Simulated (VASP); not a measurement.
# La3Si2O (Cmmm) in VASP: further runs

Runs on La3Si2O. Level: PBE. Tasks: single point, relaxation of cell and atoms.

All numbers are computed with VASP 6.6.1; they aren't measurements. Logs are shortened: lines on timing, memory, paths and dates and some standing lists are left out, and cuts for length are marked.

### 1 The cell of the first run

The structure is orthorhombic, space group Cmmm (No. 65). Conventional cell: a = 7.470 Å, b = 14.343 Å, c = 4.385 Å, α = 90.00°, β = 90.00°, γ = 90.00°. La (site symmetry 2/m) has 4 Si at 3.13 Å and 4 La at 3.73 to 4.04 Å within 4.1 Å. Within 2.9 Å of La (site symmetry mmm) lie 2 O at 2.19 Å. Within 3.3 Å of Si (site symmetry m2m) lie 1 O at 2.35 Å and 6 La at 3.13 to 3.22 Å. O (site symmetry mmm) has 2 La at 2.19 Å and 2 Si at 2.35 Å within 2.9 Å.

The cell was generated, and may not be a known phase.

### 2 Single point, PBE

Input file INCAR:

```
SYSTEM = La3Si2O
PREC = Accurate
ENCUT = 520
EDIFF = 1E-6
ISMEAR = 0
SIGMA = 0.1
LREAL = .FALSE.
LASPH = .TRUE.
NELM = 60
ALGO = Normal
ISIF = 2
LWAVE = .FALSE.
LCHARG = .FALSE.
GGA = PE
NBANDS = 32
```

Input file KPOINTS:

```
Automatic mesh
0
G
  4 4 4
  0 0 0
```

Input file POSCAR:

```
La3Si2O
1.0
    7.1715121356     -3.7349863294      0.0000000000
    7.1715121356      3.7349863294      0.0000000000
    0.0000000000      0.0000000000      4.3850819520
La Si O
3 2 1
Direct
    0.0000000000      0.5000000000      0.0000000000
    0.5000000000      0.0000000000      0.0000000000
    0.5000000000      0.5000000000      0.0000000000
    0.6641515395      0.6641515395      0.5000000000
    0.3358484605      0.3358484605      0.5000000000
    0.5000000000      0.5000000000      0.5000000000
```

Potentials or basis: VASP PAW PBE potentials, release 64 (La, Si, O).

The run is started by

```
$ cat potpaw_PBE.64/La/POTCAR potpaw_PBE.64/Si/POTCAR potpaw_PBE.64/O/POTCAR > POTCAR
$ mpirun -np 1 vasp_std > vasp.out
```

OUTCAR:

```text
SYSTEM = La3Si2O
   PREC = Accurate
   ENCUT = 520
   EDIFF = 1E-6
   ISMEAR = 0
   LREAL = .FALSE.
   LASPH = .TRUE.
   NELM = 60
   ISIF = 2
   GGA = PE

 ion  position               nearest neighbor table
   1  0.000  0.500  0.000-   4 3.13   5 3.13   4 3.13   5 3.13
   2  0.500  0.000  0.000-   4 3.13   5 3.13   4 3.13   5 3.13
   3  0.500  0.500  0.000-   6 2.19   6 2.19   4 3.22   4 3.22   5 3.22   5 3.22
   4  0.664  0.664  0.500-   6 2.35   2 3.13   1 3.13   1 3.13   2 3.13   3 3.22   3 3.22
   5  0.336  0.336  0.500-   6 2.35   2 3.13   1 3.13   1 3.13   2 3.13   3 3.22   3 3.22
   6  0.500  0.500  0.500-   3 2.19   3 2.19   5 2.35   4 2.35

  LATTYP: Found a base centered orthorhombic cell.
 ALAT       =     7.4699726588
 B/A-ratio  =     1.9200905982
 C/A-ratio  =     0.5870278450

  Lattice vectors:

 A1 = (  -7.1715121356,  -3.7349863294,   0.0000000000)
 A2 = (   7.1715121356,  -3.7349863294,   0.0000000000)
 A3 = (   0.0000000000,   0.0000000000,   4.3850819520)

Analysis of symmetry for initial positions (statically):
=====================================================================
 Subroutine PRICEL returns:
 Original cell was already a primitive cell.

 Routine SETGRP: Setting up the symmetry group for a
 base centered orthorhombic supercell.

 Subroutine GETGRP returns: Found  8 space group operations
 (whereof  8 operations were pure point group operations)
 out of a pool of  8 trial point group operations.

The static configuration has the point symmetry D_2h.

Analysis of symmetry for dynamics (positions and initial velocities):
=====================================================================
 Subroutine PRICEL returns:
 Original cell was already a primitive cell.

 Routine SETGRP: Setting up the symmetry group for a
 base centered orthorhombic supercell.

 Subroutine GETGRP returns: Found  8 space group operations
 (whereof  8 operations were pure point group operations)
 out of a pool of  8 trial point group operations.

The dynamic configuration has the point symmetry D_2h.

 Subroutine INISYM returns: Found  8 space group operations
 (whereof  8 operations are pure point group operations),
 and found     1 'primitive' translations

----------------------------------------------------------------------------------------

                                     Primitive cell

  volume of cell :     234.9132

  direct lattice vectors                    reciprocal lattice vectors
     7.171512136 -3.734986329  0.000000000     0.069720303 -0.133869299  0.000000000
     7.171512136  3.734986329  0.000000000     0.069720303  0.133869299  0.000000000
     0.000000000  0.000000000  4.385081952     0.000000000  0.000000000  0.228045909

  length of vectors
     8.085833859  8.085833859  4.385081952     0.150936774  0.150936774  0.228045909

  position of ions in fractional coordinates (direct lattice)
     0.000000000  0.500000000  0.000000000
     0.500000000  0.000000000  0.000000000
     0.500000000  0.500000000  0.000000000
     0.664151539  0.664151539  0.500000000
     0.335848461  0.335848461  0.500000000
     0.500000000  0.500000000  0.500000000

  ion indices of the primitive-cell ions
   primitive index   ion index
                 1           1
                 2           2
                 3           3
                 4           4
                 5           5
                 6           6

----------------------------------------------------------------------------------------

 KPOINTS: Automatic mesh

Automatic generation of k-mesh.
 Grid dimensions read from file:
 generate k-points for:    4    4    4

 Generating k-lattice:

  Cartesian coordinates                     Fractional coordinates (reciprocal lattice)
     0.017430076 -0.033467325  0.000000000     0.250000000  0.000000000  0.000000000
     0.017430076  0.033467325  0.000000000     0.000000000  0.250000000  0.000000000
     0.000000000  0.000000000  0.057011477     0.000000000  0.000000000  0.250000000

  Length of vectors
     0.037734194  0.037734194  0.057011477

  Shift w.r.t. Gamma in fractional coordinates (k-lattice)
     0.000000000  0.000000000  0.000000000

 Subroutine IBZKPT returns following result:
 ===========================================

 Found     21 irreducible k-points:

 Following reciprocal coordinates:
            Coordinates               Weight
  0.000000  0.000000  0.000000      1.000000
  0.250000  0.000000  0.000000      4.000000
  0.500000  0.000000  0.000000      2.000000
  0.250000  0.250000  0.000000      2.000000
  0.500000  0.250000  0.000000      4.000000
 -0.250000  0.250000  0.000000      2.000000
[... 13 lines left out ...]
 -0.250000  0.250000  0.500000      2.000000
  0.500000  0.500000  0.500000      1.000000
   k-points           NKPTS =     21   k-points in BZ     NKDIM =     21   number of bands    NBANDS=     32
   number of dos      NEDOS =    301   number of ions     NIONS =      6
   total plane-waves  NPLWV = 129600
   dimension x,y,z NGX =    60 NGY =   60 NGZ =   36
   dimension x,y,z NGXF=   120 NGYF=  120 NGZF=   72
   ions per type =               3   2   1
   NGX,Y,Z   is equivalent  to a cutoff of  12.34, 12.34, 13.65 a.u.
   NGXF,Y,Z  is equivalent  to a cutoff of  24.67, 24.67, 27.30 a.u.
 SYSTEM =  La3Si2O
   PREC   = accura    normal or accurate (medium, high low for compatibility)
   ISTART =      0    job   : 0-new  1-cont  2-samecut
   ICHARG =      2    charge: 1-file 2-atom 10-const
   ISPIN  =      1    spin polarized calculation?
   LNONCOLLINEAR =      F non collinear calculations
   LSORBIT =      F    spin-orbit coupling
   LASPH  =      T    aspherical Exc in radial PAW
   ENCUT  =  520.0 eV  38.22 Ry    6.18 a.u.  15.03 15.03  8.15*2*pi/ulx,y,z
   NELM   =     60;   NELMIN=  2; NELMDL= -5     # of ELM steps
   EDIFF  = 0.1E-05   stopping-criterion for ELM
   LREAL  =      F    real-space projection
   EDIFFG = 0.1E-04   stopping-criterion for IOM
   NSW    =      0    number of steps for IOM
   IBRION =     -1    ionic relax: 0-MD 1-quasi-New 2-CG
   NFREE  =      0    steps in history (QN), initial steepest desc. (CG)
   ISIF   =      2    stress and relaxation
   ISYM   =      2    0-nonsym 1-usesym 2-fastsym
   POTIM  = 0.5000    time-step for ionic-motion
   TEBEG  =    0.0;   TEEND  =   0.0 temperature during run
   PSTRESS=    0.0 pullay stress
   NELECT =      47.0000    total number of electrons
   NUPDOWN=      -1.0000    fix difference up-down
   EMIN   =  10.00;   EMAX   =-10.00  energy-range for DOS
   EFERMI =   0.00;   METHOD = LEGACY
   ISMEAR =     0;   SIGMA  =   0.10  broadening in eV -4-tet -1-fermi 0-gaus
   EFERMI_NEDOS =   21; number of points for ismear=-14 and -15
   IALGO  =     38    algorithm
   IMIX   =      4    mixing-type and parameters
     AMIX     =   0.40;   BMIX     =  1.00
     AMIX_MAG =   1.60;   BMIX_MAG =  1.00
  volume/ion in A,a.u.               =      39.15       264.21
  Fermi-wavevector in a.u.,A,eV,Ry     =   0.957499  1.809411 12.473878  0.916804
  Thomas-Fermi vector in A             =   2.086522
   LORBIT       =      0    0 simple, 1 ext, 2 COOP (PROOUT), +10 PAW based schemes
   GGA     = PE    functional components
   LHFCALC =     F    Hartree Fock is set to
   AEXX    =    0.0000 exact exchange contribution
   IVDW    =     0    specifies the selected vdW correction
   LEPSILON=     F    determine dielectric tensor
   LRPA    =     F    only Hartree local field effects (RPA)
 non-spin polarized calculation
 Gauss-broadening in eV      SIGMA  =   0.10
  energy-cutoff  :      520.00
  volume of cell :      234.91
 maximum number of plane-waves:      6368
   NGX = 31   NGY = 31   NGZ = 17

 number of electron      46.9999999 magnetization

 Free energy of the ion-electron system (eV)
  ---------------------------------------------------
  ext. energy  EPLUGINS =         0.00000000
  ---------------------------------------------------
  free energy    TOTEN  =       -33.65059930 eV

  energy without entropy =      -33.61913465  energy(sigma->0) =      -33.63486697

 E-fermi :   3.8323     XC(G=0):  -7.5947

 val. band max:        3.8045665805   @ k =  -0.2500   0.2500   0.2500
 cond. band min:       3.8338778959   @ k =  -0.2500   0.2500   0.0000
 fundamental gap:      0.0293113154
 Fermi energy:         3.8322770315

 k-point     1 :       0.0000    0.0000    0.0000
  band No.  band energies     occupation
      1     -29.1158      2.00000
      2     -29.0473      2.00000
      3     -28.5663      2.00000
      4     -14.7908      2.00000
      5     -13.2501      2.00000
      6     -13.0410      2.00000
[... 24 lines left out ...]
     31       5.5585      0.00000
     32       5.6450      0.00000

 k-point     2 :       0.2500    0.0000    0.0000
  band No.  band energies     occupation
      1     -29.1058      2.00000
      2     -29.0573      2.00000
      3     -28.5665      2.00000
      4     -14.7909      2.00000
      5     -13.1469      2.00000
      6     -13.0048      2.00000
[... 24 lines left out ...]
     31       5.4967      0.00000
     32       5.5605      0.00000

 k-point     3 :       0.5000    0.0000    0.0000
  band No.  band energies     occupation
      1     -29.0818      2.00000
      2     -29.0815      2.00000
      3     -28.5667      2.00000
      4     -14.7910      2.00000
      5     -12.9926      2.00000
      6     -12.9709      2.00000
[... 24 lines left out ...]
     31       5.4669      0.00000
     32       5.5568      0.00000

 k-point     4 :       0.2500    0.2500    0.0000
  band No.  band energies     occupation
      1     -29.1155      2.00000
      2     -29.0473      2.00000
      3     -28.5667      2.00000
      4     -14.7910      2.00000
      5     -13.2435      2.00000
      6     -12.9984      2.00000
[... 549 lines left out ...]
     31       5.4900      0.00000
     32       5.5277      0.00000

 k-point    20 :      -0.2500    0.2500    0.5000
  band No.  band energies     occupation
      1     -29.0720      2.00000
      2     -29.0717      2.00000
      3     -28.5128      2.00000
      4     -16.6723      2.00000
      5     -12.9622      2.00000
      6     -12.9594      2.00000
[... 24 lines left out ...]
     31       5.5015      0.00000
     32       5.5684      0.00000

 k-point    21 :       0.5000    0.5000    0.5000
  band No.  band energies     occupation
      1     -29.1050      2.00000
      2     -29.0381      2.00000
      3     -28.5131      2.00000
      4     -16.6722      2.00000
      5     -13.1998      2.00000
      6     -12.9183      2.00000
[... 24 lines left out ...]
     31       5.4882      0.00000
     32       5.5555      0.00000

------------------------ aborting loop because EDIFF is reached ----------------------------------------

  FORCE on cell =-STRESS in cart. coord.  units (eV):
  Direction    XX          YY          ZZ          XY          YZ          ZX
  --------------------------------------------------------------------------------------
  -------------------------------------------------------------------------------------
  Total        0.1966872     -0.0880973     -0.1682988     -0.0000000      0.0000000      0.0000000
  in kB        1.3414645     -0.6008498     -1.1478471     -0.0000000      0.0000000      0.0000000
  external PRESSURE =      -0.1357441 kB  Pullay stress =       0.0000000 kB

 VOLUME and BASIS-vectors are now :
 -----------------------------------------------------------------------------
  energy-cutoff  :      520.00
  volume of cell :      234.91
      direct lattice vectors                 reciprocal lattice vectors
     7.171512136 -3.734986329  0.000000000     0.069720303 -0.133869299  0.000000000
     7.171512136  3.734986329  0.000000000     0.069720303  0.133869299  0.000000000
     0.000000000  0.000000000  4.385081952     0.000000000  0.000000000  0.228045909

 POSITION                                       TOTAL-FORCE (eV/Angst)
 -----------------------------------------------------------------------------------
      3.58576      1.86749      0.00000         0.000000      0.000000      0.000000
      3.58576     -1.86749      0.00000         0.000000      0.000000      0.000000
      7.17151      0.00000      0.00000         0.000000      0.000000      0.000000
      9.52594      0.00000      2.19254         0.011247      0.000000      0.000000
      4.81708      0.00000      2.19254        -0.011247      0.000000      0.000000
      7.17151      0.00000      2.19254         0.000000     -0.000000      0.000000
 -----------------------------------------------------------------------------------
    total drift:                               -0.000000      0.000000     -0.000000

  FREE ENERGIE OF THE ION-ELECTRON SYSTEM (eV)
  ---------------------------------------------------
  free  energy   TOTEN  =       -33.6505992984 eV

  energy  without entropy=      -33.6191346511  energy(sigma->0) =      -33.63486697
```

Run time: 2.3 min. Hardware: 1 thread of Intel Xeon 6975P-C (Granite Rapids), shared host; peak memory 0.44 GiB.

What came out:

| Property | Result |
| --- | --- |
| Free energy | -33.6506 eV |
| Pressure | 0.0 GPa |
| Largest force | 0.011 eV/Å |
| Band gap on the k mesh | zero (an odd number of electrons rules out a gap without spin polarisation) |

Forces in eV/Å, atoms in the order of the input:
```
La   0.000  0.000  0.000
La   0.000  0.000  0.000
La   0.000  0.000  0.000
Si   0.011  0.000  0.000
Si  -0.011  0.000  0.000
O    0.000  0.000  0.000
```

Levels at points of the mesh, in eV from the Fermi level:
| k point | band 20 | band 21 | band 22 | band 23 | band 24 | band 25 | band 26 | band 27 |
| --- | --- | --- | --- | --- | --- | --- | --- | --- |
| (0.00, 0.00, 0.00) | -1.67 | -1.61 | -0.70 | -0.33 | 0.26 | 0.36 | 0.42 | 0.71 |
| (0.50, 0.00, 0.00) | -1.15 | -0.94 | -0.80 | -0.64 | 0.21 | 0.42 | 0.61 | 0.64 |
| (0.50, 0.50, 0.00) | -1.30 | -0.65 | -0.61 | -0.51 | -0.33 | -0.24 | 0.50 | 0.66 |
| (0.00, 0.00, 0.50) | -0.80 | -0.37 | -0.17 | -0.16 | -0.15 | 0.17 | 0.31 | 0.37 |
| (0.50, 0.00, 0.50) | -1.34 | -0.81 | -0.53 | -0.37 | 0.45 | 0.64 | 0.94 | 1.08 |
| (0.50, 0.50, 0.50) | -1.26 | -1.13 | -1.11 | 0.07 | 0.13 | 1.12 | 1.14 | 1.22 |

Caveat: spin-orbit coupling is left out, which moves the levels of the heavy elements; an odd number of electrons without spin polarisation forces a metal; a magnetic or distorted state may lie lower.

### 3 Single point, PBE

This run uses another cell than the first one, of 26.84 Å³/atom.

Input file INCAR:

```
ALGO = Normal
EDIFF = 1E-6
ENCUT = 520
GGA = PE
ISIF = 2
ISMEAR = 0
LASPH = T
LCHARG = F
LREAL = F
LWAVE = F
NBANDS = 32
NELM = 80
PREC = Accurate
SIGMA = 0.1
```

Input file KPOINTS:

```
k-points
0
Gamma
  4 4 4
```

Input file POSCAR:

```
La3Si2O
1.0
    3.4356848000     -4.8780086700      0.0000000000
    3.4356848000      4.8780086700      0.0000000000
    0.0000000000      0.0000000000      4.8044212700
La Si O
3 2 1
Direct
    0.0000000000      0.5000000000      0.0000000000
    0.5000000000      0.0000000000      0.0000000000
    0.5000000000      0.5000000000      0.0000000000
    0.7712802300      0.7712802300      0.5000000000
    0.2287197700      0.2287197700      0.5000000000
    0.5000000000      0.5000000000      0.5000000000
```

Potentials or basis: VASP PAW PBE potentials, release 64 (La, Si, O).

The run is started by

```
$ cat potpaw_PBE.64/La/POTCAR potpaw_PBE.64/Si/POTCAR potpaw_PBE.64/O/POTCAR > POTCAR
$ mpirun -np 1 vasp_std > vasp.out
```

Wall time 82 s (1 thread of Intel Xeon 6975P-C (Granite Rapids), shared host); peak memory 0.33 GiB.

The run converged. Its results:

```yaml
Free_energy: -31.1333 eV
Pressure: 2.7 GPa
Largest_force: 0.188 eV/Å
Band_gap_on_the_k_mesh: zero (an odd number of electrons rules out a gap without spin polarisation)
```

Forces on the atoms (eV/Å):
```
La   0.000  0.000  0.000
La   0.000  0.000  0.000
La   0.000  0.000  0.000
Si  -0.188  0.000  0.000
Si   0.188  0.000  0.000
O    0.000  0.000  0.000
```

Stress tensor (GPa, compression positive):
```
 5.56  0.00  0.00
 0.00  3.49  0.00
 0.00  0.00 -0.90
```

Levels at points of the mesh, in eV from the Fermi level:
```tsv
k point	band 20	band 21	band 22	band 23	band 24	band 25	band 26	band 27	band 28	band 29
(0.00, 0.00, 0.00)	-2.16	-1.65	-0.98	-0.65	-0.34	-0.19	-0.06	0.25	1.11	1.19
(0.50, 0.00, 0.00)	-1.58	-0.66	-0.12	-0.09	-0.07	-0.02	0.58	1.19	1.20	1.35
(0.50, 0.50, 0.00)	-1.47	-1.12	-0.79	0.16	0.42	0.48	0.70	0.87	1.15	1.27
(0.00, 0.00, 0.50)	-1.67	-1.09	-0.67	-0.30	-0.10	-0.08	0.07	0.96	1.35	1.44
(0.50, 0.00, 0.50)	-1.63	-1.28	-0.68	-0.07	0.41	0.81	0.91	1.31	1.34	1.50
(0.50, 0.50, 0.50)	-0.90	-0.82	-0.74	-0.67	-0.27	1.05	1.05	1.29	1.44	1.59
```

Caveat: the stress differs along the axes, from -1 to 6 GPa; spin-orbit coupling is left out, which moves the levels of the heavy elements; an odd number of electrons without spin polarisation forces a metal; a magnetic or distorted state may lie lower.

(Continued in part 2 of 2.)

The gap in the log of VASP goes by the Fermi energy; the results here count the filled bands.